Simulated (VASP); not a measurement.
The system is Co2HgSe2.

```
CELL_PARAMETERS angstrom
0.00000 3.74405 0.00000
3.74405 0.00000 0.00000
1.87203 1.87203 -6.56685
ATOMIC_POSITIONS crystal
Hg 0.00000 0.00000 0.00000
Se 0.35370 0.35370 0.29260
Se 0.64630 0.64630 0.70740
Co 0.75000 0.25000 0.50000
Co 0.25000 0.75000 0.50000
```

| Property | Result |
| --- | --- |
| Program | VASP 6.6.1 |
| Task | relaxation of cell and atoms |
| Functional | PBE |
| Potentials or basis | VASP PAW PBE potentials, release 64 (Hg, Se, Co) |
| Cutoff | 600 eV |
| k mesh | 5 × 5 × 5 |
| Occupations | fermi-dirac, width 0.005 eV |
| Spin | no spin polarisation |
| Hubbard terms | Co d U = 1.0 eV |

At the start: pressure 2.5 GPa; volume 18.41 Å³/atom.

Problem. Where does the relaxation end?

Solution. Over 27 steps the energy falls by 99.0 meV/atom and the volume is 22.67 Å³/atom (+23.1 %); space group I4/mmm (No. 139, to 0.1 Å) before and after.

The path:
```csv
step,energy change (eV),largest force (eV/Å),pressure (GPa),volume (Å³)
1,0.0000,0.2315,2.52,92.05
2,-0.1040,0.6129,-0.77,95.93
3,-0.1304,0.9354,-2.86,98.94
4,-0.1934,0.8278,-2.53,99.30
5,-0.3413,0.6223,-1.20,100.21
6,-0.4164,0.0015,3.02,101.29
7,-0.4292,0.1551,1.85,101.11
8,-0.4537,0.3106,0.74,103.91
9,-0.4662,0.4874,-0.40,107.35
10,-0.4873,0.1527,0.12,109.16
11,-0.4912,0.0300,0.46,110.17
12,-0.4915,0.0609,0.57,110.46
13,-0.4916,0.1256,0.72,110.87
14,-0.4916,0.0879,0.65,110.66
15,-0.4941,0.0011,-0.16,113.05
16,-0.4943,0.0180,-0.01,112.56
17,-0.4945,0.0143,-0.04,112.65
18,-0.4946,0.0691,-0.15,112.81
19,-0.4946,0.0448,-0.10,112.74
20,-0.4948,0.0207,0.04,112.63
21,-0.4948,0.0196,0.05,112.63
22,-0.4948,0.0140,0.05,112.69
23,-0.4949,0.0020,0.05,112.88
24,-0.4950,0.0349,0.07,113.26
25,-0.4950,0.0205,0.07,113.10
26,-0.4950,0.0148,0.04,113.18
27,-0.4951,0.0023,-0.02,113.35
```

Final structure:
```cif
data_structure
_symmetry_space_group_name_H-M 'P 1'
_symmetry_Int_Tables_number 1
_cell_length_a 3.6285
_cell_length_b 3.6285
_cell_length_c 8.9835
_cell_angle_alpha 78.349
_cell_angle_beta 78.349
_cell_angle_gamma 90.000
_cell_volume 113.35
loop_
_atom_site_label
_atom_site_type_symbol
_atom_site_fract_x
_atom_site_fract_y
_atom_site_fract_z
_atom_site_occupancy
Hg1 Hg 0.00000 0.00000 0.00000 1
Se1 Se 0.33270 0.33270 0.33459 1
Se2 Se 0.66729 0.66729 0.66541 1
Co1 Co 0.75000 0.25000 0.50000 1
Co2 Co 0.25000 0.75000 0.50000 1
```

Caveat: the volume moved by over 15 % at a fixed basis, so the end points are rough; the run has no spin polarisation; U without spin polarisation on a metal has little footing.

Time and hardware: the PBE+U cell relaxation behind this (5 atoms in its input) needed 10 min (wall time) on one MPI rank of Intel Xeon 6975P-C (Granite Rapids). Launch command: `mpirun -np 1 vasp_std > vasp.out`. The host was shared, so the time is rough.
